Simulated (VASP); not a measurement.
**AlN: single point with r2SCAN**

The system is AlN.

```
CELL_PARAMETERS angstrom
0.00000 2.18488 2.18488
2.18488 0.00000 2.18488
2.18488 2.18488 0.00000
ATOMIC_POSITIONS crystal
Al 0.00000 0.00000 0.00000
N 0.25000 0.25000 0.25000
```

```json
{
  "Program": "VASP 6.6.1",
  "Task": "single point",
  "Functional": "r2SCAN",
  "Potentials or basis": "VASP PAW PBE potentials, release 64 (Al, N)",
  "Cutoff": "660 eV",
  "k mesh": "8 × 8 × 8, shifted",
  "Occupations": "gaussian, width 0.01 eV",
  "Spin": "no spin polarisation"
}
```

```
Pressure               : -0.3 GPa
Band gap on the k mesh : 4.19 eV (least direct gap 5.19 eV)
```

Levels at points of the mesh, in eV from the valence-band top:
```
           k point  band 1  band 2  band 3  band 4  band 5  band 6  band 7  band 8
(0.06, 0.06, 0.06)  -15.66   -0.32    0.00    0.00    5.19   13.37   13.60   13.60
```

Wall time 17 min on 1 thread of Intel Xeon 8481C, on a shared host, peak memory 0.42 GiB.

Caveat: the structure was generated, so it needn't be the stable form of AlN; the PAW data sets were made with another functional, which shifts forces and pressure a little; a shifted mesh leaves out Γ, where band edges can lie. A k mesh can miss the band edges.
